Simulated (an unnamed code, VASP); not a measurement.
MgS: VASP beside the unnamed code

```
CELL_PARAMETERS angstrom
0.00000 2.53954 2.53954
2.53954 0.00000 2.53954
2.53954 2.53954 0.00000
ATOMIC_POSITIONS crystal
Mg 0.00000 0.00000 0.00000
S 0.50000 0.50000 0.50000
```

Change from the starting cell: strained cell.

Alike in both runs: functional LDA; k mesh 6 × 6 × 6; occupations gaussian, width 0.02 eV; no spin polarisation.

The unnamed code relaxed the structure, and its values are those at the end. VASP's run is a single point on that final structure, the one shown.

|  | VASP | unnamed code |
| --- | --- | --- |
| version | VASP 6.6.1 | unnamed code |
| potentials or method | VASP PAW LDA potentials, release 64 (Mg, S), cutoff 600 eV | scalar-relativistic, plane waves, PAW |
| valence electrons in the cell | 8 | 16 |

|  | VASP | unnamed code | unnamed code less VASP |
| --- | --- | --- | --- |
| gap on the k mesh at the Fermi level (eV) | 2.71 | 2.71 | -0.001 |
| least direct gap on the mesh (eV) | 4.09 | 4.07 | -0.014 |
| pressure (GPa) | 2.1 | 2.7 | +0.60 |

LDA's correlation is that of Perdew and Zunger in VASP and of Perdew and Wang (1992) in the unnamed code. VASP's potentials hold 8 valence electrons a cell and the unnamed code's 16, so a difference there can come from the potentials and not from the codes. The unnamed code's warnings: stress scf threshold loose.

How long it took:

|  | VASP | unnamed code |
| --- | --- | --- |
| wall time | not given | 0.3 s |
| run on | 1 core | 4 threads |
| processor | AMD EPYC 7R43 (Zen 3) | Arm Neoverse V2 |
| launch command | `mpirun -np 1 vasp_std > vasp.out` | `dft run input.yaml --threads 4 --pin off --max-ram 10240MiB --backend cpu --events-out ev --progress --plain --runs-dir out` |

Each time is that of a single run on a host shared with other jobs, which can slow it. The unnamed code's time covers its whole relaxation. The unnamed code was a development build. These times show the scale of the cost.
